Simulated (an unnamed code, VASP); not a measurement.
# Ta2N in VASP and in the unnamed code

```
Ta N
1.0
     3.26734    0.00000    0.00000
    -1.63367    2.82960    0.00000
     0.00000    0.00000    4.53866
Ta N
2 1
Direct
  0.66667 0.33333 0.74637
  0.33333 0.66667 0.25363
  0.00000 0.00000 0.00000
```

Alike in both runs: task single point; functional PBEsol; k mesh 18 × 18 × 10; occupations gaussian, width 0.15 eV; no spin polarisation.

|  | VASP | unnamed code |
| --- | --- | --- |
| version | VASP 6.6.1 | unnamed code |
| potentials or method | VASP PAW PBE potentials, release 64 (Ta_pv, N) | scalar-relativistic, plane waves, PAW |
| plane-wave cutoff (eV) | 520 | 520 |
| valence electrons in the cell | 27 | 31 |

The unnamed code gave:

* gap on the k mesh at the Fermi level (eV): none
* pressure (GPa): -13.8
* traceless stress, the component that is largest in VASP (GPa): 18.77
* rms of the force components (eV/Å): 0.513

Q: Which values does VASP return?

A: gap on the k mesh at the Fermi level (eV): none; pressure (GPa): -13.4; traceless stress, the component that is largest in VASP (GPa): 18.67; rms of the force components (eV/Å): 0.490.

VASP's potentials were made for PBE, not for PBEsol, and the unnamed code warns of the same on its side. Atom by atom the forces differ by 0.023 eV/Å (rms over components). A gap of «none» marks a metal or a gap that the smearing closes. With one functional, cell and mesh, what is left measures potentials, basis and numerics. VASP's potentials hold 27 valence electrons a cell and the unnamed code's 31, so a difference there can come from the potentials and not from the codes.

Neither program's run includes spin-orbit coupling.

Cost of the runs:

- unnamed code: 5.1 s of wall time on 2 threads of an Intel Xeon 6975P-C (Granite Rapids), started by `dft run input.yaml --threads 2 --pin off --max-ram 4096MiB --backend cpu --events-out ev --progress --plain --runs-dir out`.

Each run was timed once on a host shared with other jobs, which can slow it. A run may also have computed things that aren't shown. The unnamed code was a development build.
